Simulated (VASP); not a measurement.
# Hg (R-3m) in VASP: relaxation of cell and atoms with RPBE

Aim: the relaxation of cell and atoms of Hg with RPBE.

All numbers are computed with VASP 6.6.1; they aren't measurements. Logs are shortened: lines on timing, memory, paths and dates and some standing lists are left out, and cuts for length are marked.

### Step 1. The cell of the first run

The structure is trigonal, space group R-3m (No. 166). The conventional cell has a = 3.458 Å, b = 3.458 Å, c = 6.684 Å, α = 90.00°, β = 90.00°, γ = 120.00°. Hg (site symmetry -3m) has 12 Hg at 2.99 to 3.46 Å within 3.9 Å.

### Step 2. Relaxation of cell and atoms, RPBE

The input, INCAR:

```
SYSTEM = Hg
  PREC = Accurate
  ENCUT = 550
  EDIFF = 1E-7
  ISMEAR = -1
  SIGMA = 0.1
  LREAL = .FALSE.
  LASPH = .TRUE.
  NELM = 120
  ALGO = Normal
  ISIF = 3
  LWAVE = .FALSE.
  LCHARG = .FALSE.
  GGA = RP
  IBRION = 2
  NSW = 80
  EDIFFG = -0.01
  GGA_COMPAT = .FALSE.
  NELMIN = 4
```

The input, KPOINTS:

```
regular mesh
0
G
  11 11 11
  0 0 0
```

The input, POSCAR:

```
Hg
1.0
    1.7290008993      0.9982391346      2.2280000000
   -1.7290008993      0.9982391346      2.2280000000
    0.0000000000     -1.9964782693      2.2280000000
Hg
1
Direct
    1.0000000000      0.0000000000      0.0000000000
```

Potentials or basis: VASP PAW PBE potentials, release 64 (Hg_sv_GW).

Run with:

```sh
cat potpaw_PBE.64/Hg_sv_GW/POTCAR > POTCAR
mpirun -np 1 vasp_std > vasp.out
```

OUTCAR:

```text
SYSTEM = Hg
   PREC = Accurate
   ENCUT = 550
   EDIFF = 1E-7
   ISMEAR = -1
   LREAL = .FALSE.
   LASPH = .TRUE.
   NELM = 120
   ISIF = 3
   GGA = RP
   IBRION = 2
   NSW = 80
   EDIFFG = -0.01
   NELMIN = 4

 ion  position               nearest neighbor table
   1  0.000  0.000  0.000-

  LATTYP: Found a trigonal (rhomboedric) cell.
 ALAT       =     2.9916399315
 COS(alpha) =     0.3319610401

  Lattice vectors:

 A1 = (   1.7290008993,   0.9982391346,   2.2280000000)
 A2 = (  -1.7290008993,   0.9982391346,   2.2280000000)
 A3 = (   0.0000000000,  -1.9964782693,   2.2280000000)

Analysis of symmetry for initial positions (statically):
=====================================================================
 Subroutine PRICEL returns:
 Original cell was already a primitive cell.

 Routine SETGRP: Setting up the symmetry group for a
 trigonal (rhombohedral) supercell.

 Subroutine GETGRP returns: Found 12 space group operations
 (whereof 12 operations were pure point group operations)
 out of a pool of 12 trial point group operations.

The static configuration has the point symmetry D_3d.

Analysis of symmetry for dynamics (positions and initial velocities):
=====================================================================
 Subroutine PRICEL returns:
 Original cell was already a primitive cell.

 Routine SETGRP: Setting up the symmetry group for a
 trigonal (rhombohedral) supercell.

 Subroutine GETGRP returns: Found 12 space group operations
 (whereof 12 operations were pure point group operations)
 out of a pool of 12 trial point group operations.

The dynamic configuration has the point symmetry D_3d.

 Subroutine INISYM returns: Found 12 space group operations
 (whereof 12 operations are pure point group operations),
 and found     1 'primitive' translations

----------------------------------------------------------------------------------------

                                     Primitive cell

  volume of cell :      23.0726

  direct lattice vectors                    reciprocal lattice vectors
     1.729000899  0.998239135  2.228000000     0.289184349  0.166960662  0.149611011
    -1.729000899  0.998239135  2.228000000    -0.289184349  0.166960662  0.149611011
     0.000000000 -1.996478269  2.228000000     0.000000000 -0.333921324  0.149611011

  length of vectors
     2.991639931  2.991639931  2.991639932     0.365905596  0.365905596  0.365905596

  position of ions in fractional coordinates (direct lattice)
     0.000000000  0.000000000  0.000000000

  ion indices of the primitive-cell ions
   primitive index   ion index
                 1           1

----------------------------------------------------------------------------------------

 KPOINTS: regular mesh

Automatic generation of k-mesh.
 Grid dimensions read from file:
 generate k-points for:   11   11   11

 Generating k-lattice:

  Cartesian coordinates                     Fractional coordinates (reciprocal lattice)
     0.026289486  0.015178242  0.013601001     0.090909091  0.000000000  0.000000000
    -0.026289486  0.015178242  0.013601001     0.000000000  0.090909091  0.000000000
     0.000000000 -0.030356484  0.013601001    -0.000000000 -0.000000000  0.090909091

  Length of vectors
     0.033264145  0.033264145  0.033264145

  Shift w.r.t. Gamma in fractional coordinates (k-lattice)
     0.000000000  0.000000000  0.000000000

 Subroutine IBZKPT returns following result:
 ===========================================

 Found    146 irreducible k-points:

 Following reciprocal coordinates:
            Coordinates               Weight
  0.000000  0.000000  0.000000      1.000000
  0.090909  0.000000  0.000000      6.000000
  0.181818  0.000000  0.000000      6.000000
  0.272727  0.000000  0.000000      6.000000
  0.363636  0.000000  0.000000      6.000000
  0.454545  0.000000  0.000000      6.000000
[... 16 lines left out ...]
 -0.272727  0.181818 -0.000000     12.000000
 -0.181818  0.181818  0.000000      6.000000
 [... further k-points ...]
   k-points           NKPTS =    146   k-points in BZ     NKDIM =    146   number of bands    NBANDS=     14
   number of dos      NEDOS =    301   number of ions     NIONS =      1
   total plane-waves  NPLWV =  13824
   dimension x,y,z NGX =    24 NGY =   24 NGZ =   24
   dimension x,y,z NGXF=    48 NGYF=   48 NGZF=   48
   ions per type =               1
   NGX,Y,Z   is equivalent  to a cutoff of  13.34, 13.34, 13.34 a.u.
   NGXF,Y,Z  is equivalent  to a cutoff of  26.67, 26.67, 26.67 a.u.
 SYSTEM =  Hg
   PREC   = accura    normal or accurate (medium, high low for compatibility)
   ISTART =      0    job   : 0-new  1-cont  2-samecut
   ICHARG =      2    charge: 1-file 2-atom 10-const
   ISPIN  =      1    spin polarized calculation?
   LNONCOLLINEAR =      F non collinear calculations
   LSORBIT =      F    spin-orbit coupling
   LASPH  =      T    aspherical Exc in radial PAW
   ENCUT  =  550.0 eV  40.42 Ry    6.36 a.u.   5.72  5.72  5.72*2*pi/ulx,y,z
   NELM   =    120;   NELMIN=  4; NELMDL= -5     # of ELM steps
   EDIFF  = 0.1E-06   stopping-criterion for ELM
   LREAL  =      F    real-space projection
   EDIFFG = -.1E-01   stopping-criterion for IOM
   NSW    =     80    number of steps for IOM
   IBRION =      2    ionic relax: 0-MD 1-quasi-New 2-CG
   NFREE  =      1    steps in history (QN), initial steepest desc. (CG)
   ISIF   =      3    stress and relaxation
   ISYM   =      2    0-nonsym 1-usesym 2-fastsym
   POTIM  = 0.5000    time-step for ionic-motion
   TEBEG  =    0.0;   TEEND  =   0.0 temperature during run
   PSTRESS=    0.0 pullay stress
   NELECT =      20.0000    total number of electrons
   NUPDOWN=      -1.0000    fix difference up-down
   EMIN   =  10.00;   EMAX   =-10.00  energy-range for DOS
   EFERMI =   0.00;   METHOD = LEGACY
   ISMEAR =    -1;   SIGMA  =   0.10  broadening in eV -4-tet -1-fermi 0-gaus
   EFERMI_NEDOS =   21; number of points for ismear=-14 and -15
   IALGO  =     38    algorithm
   IMIX   =      4    mixing-type and parameters
     AMIX     =   0.40;   BMIX     =  1.00
     AMIX_MAG =   1.60;   BMIX_MAG =  1.00
  volume/ion in A,a.u.               =      23.07       155.70
  Fermi-wavevector in a.u.,A,eV,Ry     =   1.560940  2.949748 33.151034  2.436532
  Thomas-Fermi vector in A             =   2.664078
   LORBIT       =      0    0 simple, 1 ext, 2 COOP (PROOUT), +10 PAW based schemes
   GGA     = RP    functional components
   LHFCALC =     F    Hartree Fock is set to
   AEXX    =    0.0000 exact exchange contribution
   IVDW    =     0    specifies the selected vdW correction
   LEPSILON=     F    determine dielectric tensor
   LRPA    =     F    only Hartree local field effects (RPA)
 conjugate gradient relaxation of ions
 non-spin polarized calculation
  energy-cutoff  :      550.00
  volume of cell :       23.07
 maximum number of plane-waves:       689
   NGX = 11   NGY = 11   NGZ = 11

--------------------------------------- Ionic step        1  -------------------------------------------

 number of electron      19.9999992 magnetization

 Free energy of the ion-electron system (eV)
  ---------------------------------------------------
  ext. energy  EPLUGINS =         0.00000000
  ---------------------------------------------------
  free energy    TOTEN  =         0.38098633 eV

  energy without entropy =        0.38984303  energy(sigma->0) =        0.38541468

 E-fermi :   6.4919     XC(G=0): -11.2868

 val. band max:        6.4407822319   @ k =  -0.1818   0.4545   0.0909
 cond. band min:       6.5572161858   @ k =  -0.4545   0.1818   0.1818
 fundamental gap:      0.1164339539
 Fermi energy:         6.4918510861

 k-point     1 :       0.0000    0.0000    0.0000
  band No.  band energies     occupation
      1    -108.6346      2.00000
      2     -56.9840      2.00000
      3     -56.9775      2.00000
      4     -56.9775      2.00000
      5      -2.8856      2.00000
      6      -1.3901      2.00000
      7      -1.3901      2.00000
      8      -0.0602      2.00000
      9       0.1021      2.00000
     10       0.1021      2.00000
     11      18.2173      0.00000
     12      18.9573      0.00000
     13      18.9573      0.00000
     14      23.6843      0.00000

 k-point     2 :       0.0909    0.0000    0.0000
  band No.  band energies     occupation
      1    -108.6344      2.00000
      2     -56.9868      2.00000
      3     -56.9793      2.00000
      4     -56.9775      2.00000
      5      -2.7000      2.00000
      6      -1.3773      2.00000
      7      -1.3311      2.00000
      8      -0.0560      2.00000
      9       0.0773      2.00000
     10       0.0937      2.00000
     11      17.1182      0.00000
     12      18.5088      0.00000
     13      19.1033      0.00000
     14      24.2093      0.00000
[... 909 lines left out ...]
 VOLUME and BASIS-vectors are now :
 -----------------------------------------------------------------------------
  energy-cutoff  :      550.00
  volume of cell :       30.20
      direct lattice vectors                 reciprocal lattice vectors
     1.882579570  1.086907821  2.459714462     0.265593024  0.153340204  0.135517085
    -1.882579570  1.086907821  2.459714462    -0.265593024  0.153340204  0.135517085
     0.000000000 -2.173815643  2.459714462     0.000000000 -0.306680407  0.135517085

 POSITION                                       TOTAL-FORCE (eV/Angst)
 -----------------------------------------------------------------------------------
     -0.00000     -0.00000      0.00000         0.000000     -0.000000      0.000000
 -----------------------------------------------------------------------------------
    total drift:                               -0.000000     -0.000000     -0.000000

  FREE ENERGIE OF THE ION-ELECTRON SYSTEM (eV)
  ---------------------------------------------------
  free  energy   TOTEN  =         0.2556084339 eV

  energy  without entropy=        0.2652718502  energy(sigma->0) =        0.26044014

--------------------------------------- Ionic step        5  -------------------------------------------

 number of electron      20.0000006 magnetization

 Free energy of the ion-electron system (eV)
  ---------------------------------------------------
  ext. energy  EPLUGINS =         0.00000000
  ---------------------------------------------------
  free energy    TOTEN  =         0.25558350 eV

  energy without entropy =        0.26537514  energy(sigma->0) =        0.26047932

 E-fermi :   3.7570     XC(G=0):  -9.6970

 val. band max:        3.7355708520   @ k =  -0.4545   0.4545   0.4545
 cond. band min:       3.7622903185   @ k =  -0.4545  -0.4545   0.2727
 fundamental gap:      0.0267194665
 Fermi energy:         3.7570119848

 k-point     1 :       0.0000    0.0000    0.0000
  band No.  band energies     occupation
      1    -110.6328      2.00000
      2     -59.0076      2.00000
      3     -59.0058      2.00000
      4     -59.0058      2.00000
      5      -3.5280      2.00000
      6      -2.9822      2.00000
      7      -2.9822      2.00000
      8      -2.2288      2.00000
      9      -2.1477      2.00000
     10      -2.1477      2.00000
     11      14.6803      0.00000
     12      14.6803      0.00000
     13      14.9998      0.00000
     14      18.4969      0.00000

 k-point     2 :       0.0909    0.0000    0.0000
  band No.  band energies     occupation
      1    -110.6329      2.00000
      2     -59.0088      2.00000
      3     -59.0065      2.00000
      4     -59.0060      2.00000
      5      -3.3898      2.00000
      6      -2.9748      2.00000
      7      -2.9374      2.00000
      8      -2.2204      2.00000
      9      -2.1602      2.00000
     10      -2.1514      2.00000
     11      13.1228      0.00000
     12      14.7174      0.00000
     13      14.9915      0.00000
     14      19.0539      0.00000
[... 387 lines left out ...]
 VOLUME and BASIS-vectors are now :
 -----------------------------------------------------------------------------
  energy-cutoff  :      550.00
  volume of cell :       30.04
      direct lattice vectors                 reciprocal lattice vectors
     1.879507996  1.085134447  2.455080172     0.266027067  0.153590799  0.135772891
    -1.879507996  1.085134447  2.455080172    -0.266027067  0.153590799  0.135772891
     0.000000000 -2.170268895  2.455080172     0.000000000 -0.307181598  0.135772891

 POSITION                                       TOTAL-FORCE (eV/Angst)
 -----------------------------------------------------------------------------------
     -0.00000     -0.00000      0.00000         0.000000      0.000000      0.000000
 -----------------------------------------------------------------------------------
    total drift:                                0.000000     -0.000000      0.000000

  FREE ENERGIE OF THE ION-ELECTRON SYSTEM (eV)
  ---------------------------------------------------
  free  energy   TOTEN  =         0.2555835009 eV

  energy  without entropy=        0.2653751441  energy(sigma->0) =        0.26047932

 reached required accuracy - stopping structural energy minimisation
```

Run time: 66 s. Hardware: 1 thread of Intel Xeon 6975P-C (Granite Rapids), shared host; peak memory 0.2 GiB.

What came out:

```
Free energy                           : 0.2556 eV
Relaxed volume                        : 30.04 Å³/atom
Relaxed cell                          : a = 3.277 Å, b = 3.277 Å, c = 3.277 Å, α = 70.00°, β = 70.00°, γ = 70.00°
Space group after relaxing (to 0.1 Å) : R-3m (No. 166)
Energy gained by relaxing             : 125.4 meV/atom
Ionic steps                           : 5
Pressure after relaxing               : 0.0 GPa
Band gap on the k mesh                : zero (bands 10 and 11 overlap by 0.66 eV)
```

The path:
```csv
step,energy change (eV),largest force (eV/Å),pressure (GPa),volume (Å³)
1,0.0000,0.0000,8.86,23.07
2,-0.1188,0.0000,1.13,27.60
3,-0.1231,0.0000,0.57,28.45
4,-0.1254,0.0000,-0.05,30.20
5,-0.1254,0.0000,-0.01,30.04
```

Final structure:
```
Hg
1.0
     1.87951    1.08513    2.45508
    -1.87951    1.08513    2.45508
     0.00000   -2.17027    2.45508
Hg
1
Direct
  0.00000 0.00000 0.00000
```

Caveat: the volume moved by over 15 % at a fixed basis, so the end points are rough; the PAW data sets were made with another functional, which shifts forces and pressure a little; spin-orbit coupling is left out, which moves the levels of the heavy elements. Zero-point motion and thermal expansion aren't in these numbers.

The gap in the log of VASP goes by the Fermi energy; the results here count the filled bands.